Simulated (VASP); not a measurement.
# BW16 (a cell with a defect) in VASP: single point with LDA

Aim: the single point of BW16 (a cell with a defect) with LDA.

All numbers are computed with VASP 6.6.1; they aren't measurements. Logs are shortened: lines on timing, memory, paths and dates and some standing lists are left out, and cuts for length are marked.

## 1. The cell of the first run

The cell holds a defect, 17 atoms: a = 6.320 Å, b = 6.320 Å, c = 6.320 Å, α = 90.00°, β = 90.00°, γ = 90.00°.

## 2. Single point, LDA

File INCAR:

```
ALGO     = Normal         # electronic algorithm
EDIFF    = 1E-6           # SCF threshold, eV
ENCUT    = 520            # plane-wave cutoff, eV
ISIF     = 2              # what is computed and relaxed
ISMEAR   = 0              # smearing method
LASPH    = True           # aspherical terms in the spheres
LCHARG   = False          # write CHGCAR
LREAL    = Auto         
LWAVE    = False          # write WAVECAR
NBANDS   = 128            # bands
NELM     = 80             # most SCF steps
PREC     = Accurate       # precision mode
SIGMA    = 0.05           # smearing width, eV
```

File KPOINTS:

```
k-points
0
Gamma
  3 3 3
```

File POSCAR:

```
BW16
1.0
    6.3200000000      0.0000000000      0.0000000000
    0.0000000000      6.3200000000      0.0000000000
    0.0000000000      0.0000000000      6.3200000000
W B
16 1
Direct
   -0.0020691456      0.0046131329      0.0071672468
    0.4978474684     -0.0037933544     -0.0109074367
   -0.0019879747      0.4968126582      0.0062180380
   -0.0020568038     -0.0386966772      0.5081689873
    0.2860795886      0.2509841772      0.2466476266
    0.4980776899      0.5045031646     -0.0109947785
    0.4978460443     -0.0057916139      0.5052753165
    0.7090667722      0.2503264241      0.2460841772
   -0.0014148734      0.5383245253      0.5072938291
    0.2543200949      0.7505340190      0.2480196203
    0.2445731013      0.2503045886      0.7474356013
    0.4982017405      0.5068686709      0.5055006329
    0.7420303797      0.7501537975      0.2481707278
    0.7520705696      0.2502514241      0.7467985759
    0.2522518987      0.7503689873      0.7644512658
    0.7438194620      0.7501431962      0.7643957278
    0.9973216772      0.2494164557      0.3772028481
```

Potentials or basis: VASP PAW LDA potentials, release 64 (W_sv, B).

On the command line:

```
$ cat potpaw_LDA.64/W_sv/POTCAR potpaw_LDA.64/B/POTCAR > POTCAR
$ mpirun -np 1 vasp_std > vasp.out
```

OUTCAR:

```text
EDIFF = 1E-6
   ENCUT = 520
   ISIF = 2
   ISMEAR = 0
   LASPH = True
   LREAL = Auto
   NELM = 80
   PREC = Accurate

 ion  position               nearest neighbor table
   1  0.998  0.005  0.007-  15 2.74  16 2.74  10 2.74  13 2.74  14 2.74  11 2.75  17 2.80   8 2.83
                             5 2.83   3 3.11   2 3.16   2 3.16   4 3.17   4 3.18   3 3.21
   2  0.498  0.996  0.989-  15 2.62  16 2.62   8 2.65   5 2.65  10 2.73  11 2.73  13 2.74  14 2.74
                             7 3.06   6 3.11   1 3.16   1 3.16   6 3.21   7 3.26
   3  0.998  0.497  0.006-  16 2.73  15 2.74  13 2.74  11 2.74  10 2.74  14 2.74  17 2.82   5 2.84
                             8 2.84   1 3.11   6 3.16   6 3.16   9 3.16   9 3.18   1 3.21
   4  0.998  0.961  0.508-  17 2.00  16 2.64  15 2.64  13 2.66  10 2.67   9 2.67  14 2.83  11 2.84
                             5 3.07   8 3.07   1 3.17   7 3.17   7 3.17   1 3.18
   5  0.286  0.251  0.247-  17 2.00   6 2.65   2 2.65  12 2.66   7 2.66   8 2.67   1 2.83   3 2.84
                             9 3.05   4 3.07  10 3.16  11 3.17  10 3.17  11 3.18
   6  0.498  0.505  0.989-  16 2.61  15 2.62   8 2.65   5 2.65  13 2.73  10 2.73  11 2.73  14 2.74
                            12 3.06   2 3.11   3 3.16   3 3.16   2 3.21  12 3.26
   7  0.498  0.994  0.505-   8 2.66   5 2.66  10 2.72  13 2.72  15 2.73  16 2.73  11 2.74  14 2.74
                             2 3.06  12 3.08   4 3.17   4 3.17  12 3.24   2 3.26
   8  0.709  0.250  0.246-  17 2.00   6 2.65   2 2.65   7 2.66  12 2.66   5 2.67   1 2.83   3 2.84
                             9 3.06   4 3.07  13 3.17  14 3.17  13 3.17  14 3.18
   9  0.999  0.538  0.507-  17 2.00  15 2.65  16 2.65  10 2.66  13 2.67   4 2.67  14 2.83  11 2.83
                             5 3.05   8 3.06  12 3.16   3 3.16  12 3.17   3 3.18
  10  0.254  0.751  0.248-   9 2.66   4 2.67   7 2.72  12 2.72   2 2.73   6 2.73   1 2.74   3 2.74
                            15 3.06  13 3.08   5 3.16   5 3.17  13 3.24  15 3.26
  11  0.245  0.250  0.747-   2 2.73   6 2.73   7 2.74   3 2.74   1 2.75  12 2.75  17 2.81   9 2.83
                             4 2.84  14 3.11  15 3.16  15 3.16   5 3.17   5 3.18  14 3.21
  12  0.498  0.507  0.506-   5 2.66   8 2.66  13 2.72  10 2.72  16 2.73  15 2.73  14 2.74  11 2.75
                             6 3.06   7 3.08   9 3.16   9 3.17   7 3.24   6 3.26
  13  0.742  0.750  0.248-   4 2.66   9 2.67  12 2.72   7 2.72   6 2.73   2 2.74   3 2.74   1 2.74
                            16 3.06  10 3.08   8 3.17   8 3.17  10 3.24  16 3.26
  14  0.752  0.250  0.747-   6 2.74   2 2.74   7 2.74  12 2.74   1 2.74   3 2.74  17 2.80   4 2.83
                             9 2.83  11 3.11  16 3.16  16 3.16   8 3.17   8 3.18  11 3.21
  15  0.252  0.750  0.764-   2 2.62   6 2.62   4 2.64   9 2.65  12 2.73   7 2.73   3 2.74   1 2.74
                            10 3.06  16 3.11  11 3.16  11 3.16  16 3.21  10 3.26
  16  0.744  0.750  0.764-   6 2.61   2 2.62   4 2.64   9 2.65  12 2.73   7 2.73   3 2.73   1 2.74
                            13 3.06  15 3.11  14 3.16  14 3.16  15 3.21  13 3.26
  17  0.997  0.249  0.377-   4 2.00   8 2.00   9 2.00   5 2.00  14 2.80   1 2.80  11 2.81   3 2.82

  LATTYP: Found a simple cubic cell.
 ALAT       =     6.3200000000

  Lattice vectors:

 A1 = (   6.3200000000,   0.0000000000,   0.0000000000)
 A2 = (   0.0000000000,   6.3200000000,   0.0000000000)
 A3 = (   0.0000000000,   0.0000000000,   6.3200000000)

Analysis of symmetry for initial positions (statically):
=====================================================================
 Subroutine PRICEL returns:
 Original cell was already a primitive cell.

 Routine SETGRP: Setting up the symmetry group for a
 simple cubic supercell.

 Subroutine GETGRP returns: Found  1 space group operations
 (whereof  1 operations were pure point group operations)
 out of a pool of 48 trial point group operations.

The static configuration has the point symmetry C_1 .

Analysis of symmetry for dynamics (positions and initial velocities):
=====================================================================
 Subroutine PRICEL returns:
 Original cell was already a primitive cell.

 Routine SETGRP: Setting up the symmetry group for a
 simple cubic supercell.

 Subroutine GETGRP returns: Found  1 space group operations
 (whereof  1 operations were pure point group operations)
 out of a pool of 48 trial point group operations.

The dynamic configuration has the point symmetry C_1 .

 Subroutine INISYM returns: Found  1 space group operations
 (whereof  1 operations are pure point group operations),
 and found     1 'primitive' translations

----------------------------------------------------------------------------------------

                                     Primitive cell

  volume of cell :     252.4360

  direct lattice vectors                    reciprocal lattice vectors
     6.320000000  0.000000000  0.000000000     0.158227848  0.000000000  0.000000000
[... 68 lines left out ...]

 Found     14 irreducible k-points:

 Following reciprocal coordinates:
            Coordinates               Weight
  0.000000  0.000000  0.000000      1.000000
  0.333333  0.000000  0.000000      2.000000
  0.000000  0.333333  0.000000      2.000000
  0.000000  0.000000  0.333333      2.000000
  0.333333  0.333333  0.000000      2.000000
  0.000000  0.333333  0.333333      2.000000
  0.333333  0.000000  0.333333      2.000000
 -0.333333  0.333333  0.000000      2.000000
 -0.333333  0.000000  0.333333      2.000000
  0.000000 -0.333333  0.333333      2.000000
  0.333333  0.333333  0.333333      2.000000
 -0.333333  0.333333  0.333333      2.000000
 -0.333333 -0.333333  0.333333      2.000000
  0.333333 -0.333333  0.333333      2.000000
   k-points           NKPTS =     14   k-points in BZ     NKDIM =     14   number of bands    NBANDS=    128
   number of dos      NEDOS =    301   number of ions     NIONS =     17
   total plane-waves  NPLWV = 110592
   dimension x,y,z NGX =    48 NGY =   48 NGZ =   48
   dimension x,y,z NGXF=    96 NGYF=   96 NGZF=   96
   ions per type =              16   1
   NGX,Y,Z   is equivalent  to a cutoff of  12.63, 12.63, 12.63 a.u.
   NGXF,Y,Z  is equivalent  to a cutoff of  25.25, 25.25, 25.25 a.u.
 SYSTEM =  unknown system
   PREC   = accura    normal or accurate (medium, high low for compatibility)
   ISTART =      0    job   : 0-new  1-cont  2-samecut
   ICHARG =      2    charge: 1-file 2-atom 10-const
   ISPIN  =      1    spin polarized calculation?
   LNONCOLLINEAR =      F non collinear calculations
   LSORBIT =      F    spin-orbit coupling
   LASPH  =      T    aspherical Exc in radial PAW
   ENCUT  =  520.0 eV  38.22 Ry    6.18 a.u.  11.75 11.75 11.75*2*pi/ulx,y,z
   NELM   =     80;   NELMIN=  2; NELMDL= -5     # of ELM steps
   EDIFF  = 0.1E-05   stopping-criterion for ELM
   LREAL  =      T    real-space projection
   EDIFFG = 0.1E-04   stopping-criterion for IOM
   NSW    =      0    number of steps for IOM
   IBRION =     -1    ionic relax: 0-MD 1-quasi-New 2-CG
   NFREE  =      0    steps in history (QN), initial steepest desc. (CG)
   ISIF   =      2    stress and relaxation
   ISYM   =      2    0-nonsym 1-usesym 2-fastsym
   POTIM  = 0.5000    time-step for ionic-motion
   TEBEG  =    0.0;   TEEND  =   0.0 temperature during run
   PSTRESS=    0.0 pullay stress
   NELECT =     227.0000    total number of electrons
   NUPDOWN=      -1.0000    fix difference up-down
   EMIN   =  10.00;   EMAX   =-10.00  energy-range for DOS
   EFERMI =   0.00;   METHOD = LEGACY
   ISMEAR =     0;   SIGMA  =   0.05  broadening in eV -4-tet -1-fermi 0-gaus
   EFERMI_NEDOS =   21; number of points for ismear=-14 and -15
   IALGO  =     38    algorithm
   IMIX   =      4    mixing-type and parameters
     AMIX     =   0.40;   BMIX     =  1.00
     AMIX_MAG =   1.60;   BMIX_MAG =  1.00
  volume/ion in A,a.u.               =      14.85       100.21
  Fermi-wavevector in a.u.,A,eV,Ry     =   1.580155  2.986060 33.972251  2.496890
  Thomas-Fermi vector in A             =   2.680426
   LORBIT       =      0    0 simple, 1 ext, 2 COOP (PROOUT), +10 PAW based schemes
   GGA     = CA    functional components
   LHFCALC =     F    Hartree Fock is set to
   AEXX    =    0.0000 exact exchange contribution
   IVDW    =     0    specifies the selected vdW correction
   LEPSILON=     F    determine dielectric tensor
   LRPA    =     F    only Hartree local field effects (RPA)
 non-spin polarized calculation
 Gauss-broadening in eV      SIGMA  =   0.05
  energy-cutoff  :      520.00
  volume of cell :      252.44
 maximum number of plane-waves:      6859
   NGX = 23   NGY = 23   NGZ = 23

 number of electron     227.0000001 magnetization

 Free energy of the ion-electron system (eV)
  ---------------------------------------------------
  ext. energy  EPLUGINS =         0.00000000
  ---------------------------------------------------
  free energy    TOTEN  =      -229.20365314 eV

  energy without entropy =     -229.18541062  energy(sigma->0) =     -229.19453188

 E-fermi :  11.5773     XC(G=0): -13.9445

 val. band max:       11.5495649291   @ k =   0.0000   0.0000   0.3333
 cond. band min:      11.6147550003   @ k =   0.0000  -0.3333   0.3333
 fundamental gap:      0.0651900712
 Fermi energy:        11.5773347797

 k-point     1 :       0.0000    0.0000    0.0000
  band No.  band energies     occupation
      1     -62.0729      2.00000
      2     -62.0042      2.00000
      3     -62.0035      2.00000
      4     -61.9922      2.00000
      5     -61.9571      2.00000
      6     -61.8931      2.00000
[... 1781 lines left out ...]
    124      13.3950      0.00000
    125      13.5397      0.00000
 [bands above 125 left out]

------------------------ aborting loop because EDIFF is reached ----------------------------------------

  FORCE on cell =-STRESS in cart. coord.  units (eV):
  Direction    XX          YY          ZZ          XY          YZ          ZX
  --------------------------------------------------------------------------------------
  -------------------------------------------------------------------------------------
  Total       16.5649243     16.6376656      2.3775683      0.0500478     -0.1269337      0.0918605
  in kB      105.1353593    105.5970386     15.0901082      0.3176468     -0.8056311      0.5830264
  external PRESSURE =      75.2741687 kB  Pullay stress =       0.0000000 kB

 VOLUME and BASIS-vectors are now :
 -----------------------------------------------------------------------------
  energy-cutoff  :      520.00
  volume of cell :      252.44
      direct lattice vectors                 reciprocal lattice vectors
     6.320000000  0.000000000  0.000000000     0.158227848  0.000000000  0.000000000
     0.000000000  6.320000000  0.000000000     0.000000000  0.158227848  0.000000000
     0.000000000  0.000000000  6.320000000     0.000000000  0.000000000  0.158227848

 POSITION                                       TOTAL-FORCE (eV/Angst)
 -----------------------------------------------------------------------------------
      6.30692      0.02915      0.04530         0.001838     -0.018380     -0.015268
      3.14640      6.29603      6.25107         0.006032      0.007101      0.022067
      6.30744      3.13986      0.03930         0.001546     -0.005334      0.014086
      6.30700      6.07544      3.21163         0.016035      0.061795     -0.002655
      1.80802      1.58622      1.55881        -0.053092     -0.017314     -0.037784
      3.14785      3.18846      6.25051        -0.004022     -0.001066      0.019539
[... 9 lines left out ...]
      4.70094      4.74090      4.83098         0.007202      0.006131      0.006740
      6.30307      1.57631      2.38392         0.006825      0.014981      0.001337
 -----------------------------------------------------------------------------------
    total drift:                                0.009572      0.000914     -0.006465

  FREE ENERGIE OF THE ION-ELECTRON SYSTEM (eV)
  ---------------------------------------------------
  free  energy   TOTEN  =      -229.2036531442 eV

  energy  without entropy=     -229.1854106208  energy(sigma->0) =     -229.19453188
```

It took 31 min on 1 thread of Intel Xeon 8259CL, shared host; peak memory 0.44 GiB.

Results:

| Property | Result |
| --- | --- |
| Free energy | -229.2037 eV |
| Pressure | 7.5 GPa |
| Largest force | 0.082 eV/Å |
| Band gap on the k mesh | zero (an odd number of electrons rules out a gap without spin polarisation) |

Forces in eV/Å, atoms in the order of the input:
```
W    0.002 -0.018 -0.015
W    0.006  0.007  0.022
W    0.002 -0.005  0.014
W    0.016  0.062 -0.003
W   -0.053 -0.017 -0.038
W   -0.004 -0.001  0.020
W    0.007 -0.010  0.019
W    0.074  0.018 -0.031
W   -0.018 -0.046  0.011
W    0.004 -0.008 -0.006
W   -0.020  0.003 -0.018
W   -0.008 -0.009  0.015
W   -0.020  0.010 -0.008
W   -0.001  0.000  0.000
W   -0.001 -0.004  0.009
W    0.007  0.006  0.007
B    0.007  0.015  0.001
```

Stress tensor (GPa, compression positive):
```
10.51  0.03  0.06
 0.03 10.56 -0.08
 0.06 -0.08  1.51
```

Caveat: spin-orbit coupling is left out, which moves the levels of the heavy elements.

The gap in the log of VASP goes by the Fermi energy; the results here count the filled bands.